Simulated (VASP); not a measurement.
# Sb (R-3m) in VASP: a series of runs

Sb is run at these levels: PBEsol; tasks: single point, relaxation of cell and atoms.

Program: VASP 6.6.1. These are calculated values, not measurements. Logs are shortened: lines on timing, memory, paths and dates and some standing lists are left out, and cuts for length are marked.

## Step 1: The cell of the first run

Symmetry: R-3m, No. 166, trigonal system. Conventional cell: a = 4.323 Å, b = 4.323 Å, c = 11.097 Å, α = 90.00°, β = 90.00°, γ = 120.00°. Sb (site symmetry 3m) has 6 Sb at 2.92 to 3.31 Å within 3.8 Å.

## Step 2: Single point, PBEsol

The input, INCAR:

```
ALGO = Normal
EDIFF = 1E-6
ENCUT = 500
GGA = PS
GGA_COMPAT = F
ISIF = 2
ISMEAR = 1
LASPH = T
LCHARG = F
LREAL = F
LWAVE = F
NBANDS = 12
NELM = 120
PREC = Accurate
SIGMA = 0.05
```

The input, KPOINTS:

```
k-points
0
Gamma
  9 9 9
```

The input, POSCAR:

```
Sb
1.0
    2.1614539504      1.2479160201      3.6991622940
   -2.1614539504      1.2479160201      3.6991622940
    0.0000000000     -2.4958320402      3.6991622940
Sb
2
Direct
    0.2352125731      0.2352125731      0.2352125731
    0.7647874269      0.7647874269      0.7647874269
```

Potentials or basis: VASP PAW PBE potentials, release 64 (Sb).

The run is started by

```
$ cat potpaw_PBE.64/Sb/POTCAR > POTCAR
$ mpirun -np 1 vasp_std > vasp.out
```

OUTCAR:

```text
EDIFF = 1E-6
   ENCUT = 500
   GGA = PS
   ISIF = 2
   ISMEAR = 1
   LASPH = T
   LREAL = F
   NELM = 120
   PREC = Accurate

 ion  position               nearest neighbor table
   1  0.235  0.235  0.235-   2 2.92   2 2.92   2 2.92   2 3.31   2 3.31   2 3.31
   2  0.765  0.765  0.765-   1 2.92   1 2.92   1 2.92   1 3.31   1 3.31   1 3.31

  LATTYP: Found a trigonal (rhomboedric) cell.
 ALAT       =     4.4623961333
 COS(alpha) =     0.5307700449

  Lattice vectors:

 A1 = (   2.1614539504,   1.2479160201,   3.6991622940)
 A2 = (  -2.1614539504,   1.2479160201,   3.6991622940)
 A3 = (   0.0000000000,  -2.4958320402,   3.6991622940)

Analysis of symmetry for initial positions (statically):
=====================================================================
 Subroutine PRICEL returns:
 Original cell was already a primitive cell.

 Routine SETGRP: Setting up the symmetry group for a
 trigonal (rhombohedral) supercell.

 Subroutine GETGRP returns: Found 12 space group operations
 (whereof 12 operations were pure point group operations)
 out of a pool of 12 trial point group operations.

The static configuration has the point symmetry D_3d.

Analysis of symmetry for dynamics (positions and initial velocities):
=====================================================================
 Subroutine PRICEL returns:
 Original cell was already a primitive cell.

 Routine SETGRP: Setting up the symmetry group for a
 trigonal (rhombohedral) supercell.

 Subroutine GETGRP returns: Found 12 space group operations
 (whereof 12 operations were pure point group operations)
 out of a pool of 12 trial point group operations.

The dynamic configuration has the point symmetry D_3d.

 Subroutine INISYM returns: Found 12 space group operations
 (whereof 12 operations are pure point group operations),
 and found     1 'primitive' translations

----------------------------------------------------------------------------------------

                                     Primitive cell

  volume of cell :      59.8668

  direct lattice vectors                    reciprocal lattice vectors
     2.161453950  1.247916020  3.699162294     0.231325770  0.133555996  0.090110492
    -2.161453950  1.247916020  3.699162294    -0.231325770  0.133555996  0.090110492
     0.000000000 -2.495832040  3.699162294     0.000000000 -0.267111991  0.090110492

  length of vectors
     4.462396133  4.462396133  4.462396133     0.281901963  0.281901963  0.281901963

  position of ions in fractional coordinates (direct lattice)
     0.235212573  0.235212573  0.235212573
     0.764787427  0.764787427  0.764787427

  ion indices of the primitive-cell ions
   primitive index   ion index
                 1           1
                 2           2

----------------------------------------------------------------------------------------

 KPOINTS: k-points

Automatic generation of k-mesh.
 Grid dimensions read from file:
 generate k-points for:    9    9    9

 Generating k-lattice:

  Cartesian coordinates                     Fractional coordinates (reciprocal lattice)
     0.025702863  0.014839555  0.010012277     0.111111111 -0.000000000  0.000000000
    -0.025702863  0.014839555  0.010012277    -0.000000000  0.111111111  0.000000000
     0.000000000 -0.029679110  0.010012277     0.000000000  0.000000000  0.111111111

  Length of vectors
     0.031322440  0.031322440  0.031322440

  Shift w.r.t. Gamma in fractional coordinates (k-lattice)
     0.000000000  0.000000000  0.000000000

 Subroutine IBZKPT returns following result:
 ===========================================

 Found     85 irreducible k-points:

 Following reciprocal coordinates:
            Coordinates               Weight
  0.000000  0.000000  0.000000      1.000000
  0.111111 -0.000000 -0.000000      6.000000
  0.222222  0.000000 -0.000000      6.000000
  0.333333  0.000000 -0.000000      6.000000
  0.444444  0.000000 -0.000000      6.000000
  0.111111  0.111111 -0.000000      6.000000
[... 16 lines left out ...]
 -0.333333  0.333333  0.000000      6.000000
  0.444444  0.444444  0.000000      6.000000
 [... further k-points ...]
   k-points           NKPTS =     85   k-points in BZ     NKDIM =     85   number of bands    NBANDS=     12
   number of dos      NEDOS =    301   number of ions     NIONS =      2
   total plane-waves  NPLWV =  46656
   dimension x,y,z NGX =    36 NGY =   36 NGZ =   36
   dimension x,y,z NGXF=    72 NGYF=   72 NGZF=   72
   ions per type =               2
   NGX,Y,Z   is equivalent  to a cutoff of  13.41, 13.41, 13.41 a.u.
   NGXF,Y,Z  is equivalent  to a cutoff of  26.82, 26.82, 26.82 a.u.
 SYSTEM =  unknown system
   PREC   = accura    normal or accurate (medium, high low for compatibility)
   ISTART =      0    job   : 0-new  1-cont  2-samecut
   ICHARG =      2    charge: 1-file 2-atom 10-const
   ISPIN  =      1    spin polarized calculation?
   LNONCOLLINEAR =      F non collinear calculations
   LSORBIT =      F    spin-orbit coupling
   LASPH  =      T    aspherical Exc in radial PAW
   ENCUT  =  500.0 eV  36.75 Ry    6.06 a.u.   8.14  8.14  8.14*2*pi/ulx,y,z
   NELM   =    120;   NELMIN=  2; NELMDL= -5     # of ELM steps
   EDIFF  = 0.1E-05   stopping-criterion for ELM
   LREAL  =      F    real-space projection
   EDIFFG = 0.1E-04   stopping-criterion for IOM
   NSW    =      0    number of steps for IOM
   IBRION =     -1    ionic relax: 0-MD 1-quasi-New 2-CG
   NFREE  =      0    steps in history (QN), initial steepest desc. (CG)
   ISIF   =      2    stress and relaxation
   ISYM   =      2    0-nonsym 1-usesym 2-fastsym
   POTIM  = 0.5000    time-step for ionic-motion
   TEBEG  =    0.0;   TEEND  =   0.0 temperature during run
   PSTRESS=    0.0 pullay stress
   NELECT =      10.0000    total number of electrons
   NUPDOWN=      -1.0000    fix difference up-down
   EMIN   =  10.00;   EMAX   =-10.00  energy-range for DOS
   EFERMI =   0.00;   METHOD = LEGACY
   ISMEAR =     1;   SIGMA  =   0.05  broadening in eV -4-tet -1-fermi 0-gaus
   EFERMI_NEDOS =   21; number of points for ismear=-14 and -15
   IALGO  =     38    algorithm
   IMIX   =      4    mixing-type and parameters
     AMIX     =   0.40;   BMIX     =  1.00
     AMIX_MAG =   1.60;   BMIX_MAG =  1.00
  volume/ion in A,a.u.               =      29.93       202.00
  Fermi-wavevector in a.u.,A,eV,Ry     =   0.901598  1.703773 11.059884  0.812879
  Thomas-Fermi vector in A             =   2.024698
   LORBIT       =      0    0 simple, 1 ext, 2 COOP (PROOUT), +10 PAW based schemes
   GGA     = PS    functional components
   LHFCALC =     F    Hartree Fock is set to
   AEXX    =    0.0000 exact exchange contribution
   IVDW    =     0    specifies the selected vdW correction
   LEPSILON=     F    determine dielectric tensor
   LRPA    =     F    only Hartree local field effects (RPA)
 non-spin polarized calculation
 Methfessel and Paxton  Order N= 1 SIGMA  =   0.05
  energy-cutoff  :      500.00
  volume of cell :       59.87
 maximum number of plane-waves:      1537
 NGX is ok and might be reduce to    36

 number of electron      10.0000000 magnetization

 Free energy of the ion-electron system (eV)
  ---------------------------------------------------
  ext. energy  EPLUGINS =         0.00000000
  ---------------------------------------------------
  free energy    TOTEN  =        -9.12127583 eV

  energy without entropy =       -9.12127083  energy(sigma->0) =       -9.12127416

 E-fermi :   7.1813     XC(G=0):  -9.7097

 val. band max:        7.1486468461   @ k =   0.3333   0.1111   0.1111
 cond. band min:       7.2129221709   @ k =   0.4444   0.0000  -0.0000
 fundamental gap:      0.0642753248
 Fermi energy:         7.1812516716

 k-point     1 :       0.0000    0.0000    0.0000
  band No.  band energies     occupation
      1      -5.5257      2.00000
      2       2.4808      2.00000
      3       5.2462      2.00000
      4       5.4033      2.00000
      5       5.4033      2.00000
      6       9.4623      0.00000
      7       9.9993      0.00000
      8       9.9993      0.00000
      9      12.1789      0.00000
     10      12.1789      0.00000
     11      12.3487      0.00000
     12      13.7047      0.00000

 k-point     2 :       0.1111   -0.0000   -0.0000
  band No.  band energies     occupation
      1      -5.3890      2.00000
      2       1.8575      2.00000
      3       5.2741      2.00000
      4       5.3837      2.00000
      5       5.6870      2.00000
      6       9.3147      0.00000
      7       9.6244      0.00000
      8       9.6330      0.00000
      9      11.7501      0.00000
     10      12.1863      0.00000
     11      12.2619      0.00000
     12      14.6336      0.00000

 k-point     3 :       0.2222    0.0000   -0.0000
  band No.  band energies     occupation
      1      -4.9818      2.00000
      2       0.5716      2.00000
      3       5.3074      2.00000
      4       5.3545      2.00000
      5       6.1256      2.00000
      6       8.6873      0.00000
      7       8.8259      0.00000
      8       8.8333      0.00000
      9      11.9173      0.00000
     10      12.5631      0.00000
     11      12.9100      0.00000
     12      16.4406      0.00000
[... 286 lines left out ...]
 k-point    23 :      -0.3333    0.3333    0.0000
  band No.  band energies     occupation
      1      -2.4661      2.00000
      2      -2.2710      2.00000
      3       2.1129      2.00000
      4       4.4085      2.00000
      5       4.6953      2.00000
      6       9.4009      0.00000
      7       9.8455      0.00000
      8      12.2681      0.00000
      9      12.7286      0.00000
     10      13.7110      0.00000
     11      14.9981      0.00000
     12      17.2226      0.00000

 k-point    24 :       0.4444    0.4444    0.0000
  band No.  band energies     occupation
      1      -3.2728      2.00000
      2      -0.6131      2.00000
      3       1.8599      2.00000
      4       3.5152      2.00000
      5       3.5441      2.00000
      6       8.7862      0.00000
      7      12.1579      0.00000
      8      12.5997      0.00000
      9      13.8179      0.00000
     10      15.8577      0.00000
     11      16.9155      0.00000
     12      18.1534      0.00000

 [... further k-points ...]

------------------------ aborting loop because EDIFF is reached ----------------------------------------

  FORCE on cell =-STRESS in cart. coord.  units (eV):
  Direction    XX          YY          ZZ          XY          YZ          ZX
  --------------------------------------------------------------------------------------
  -------------------------------------------------------------------------------------
  Total        0.0785304      0.0785304      0.0508562      0.0000000      0.0000000      0.0000000
  in kB        2.1016592      2.1016592      1.3610317      0.0000000      0.0000000      0.0000000
  external PRESSURE =       1.8547834 kB  Pullay stress =       0.0000000 kB

 VOLUME and BASIS-vectors are now :
 -----------------------------------------------------------------------------
  energy-cutoff  :      500.00
  volume of cell :       59.87
      direct lattice vectors                 reciprocal lattice vectors
     2.161453950  1.247916020  3.699162294     0.231325770  0.133555996  0.090110492
    -2.161453950  1.247916020  3.699162294    -0.231325770  0.133555996  0.090110492
     0.000000000 -2.495832040  3.699162294     0.000000000 -0.267111991  0.090110492

 POSITION                                       TOTAL-FORCE (eV/Angst)
 -----------------------------------------------------------------------------------
      0.00000      0.00000      2.61027         0.000000      0.000000      0.047380
      0.00000      0.00000      8.48722         0.000000     -0.000000     -0.047380
 -----------------------------------------------------------------------------------
    total drift:                               -0.000000     -0.000000      0.000000

  FREE ENERGIE OF THE ION-ELECTRON SYSTEM (eV)
  ---------------------------------------------------
  free  energy   TOTEN  =        -9.1212758322 eV

  energy  without entropy=       -9.1212708288  energy(sigma->0) =       -9.12127416
```

Wall time 41 s (1 thread of Intel Xeon 8481C, shared host); peak memory 0.22 GiB.

Results:

| Item | Value |
| --- | --- |
| Free energy | -9.1213 eV |
| Pressure | 0.2 GPa |
| Largest force | 0.047 eV/Å |

Forces in eV/Å, atoms in the order of the input:
```
Sb   0.000  0.000  0.047
Sb   0.000  0.000 -0.047
```

Caveat: the PAW data sets were made with another functional, which shifts forces and pressure a little; spin-orbit coupling is left out, which moves the levels of the heavy elements.

(Continued in part 2 of 2.)
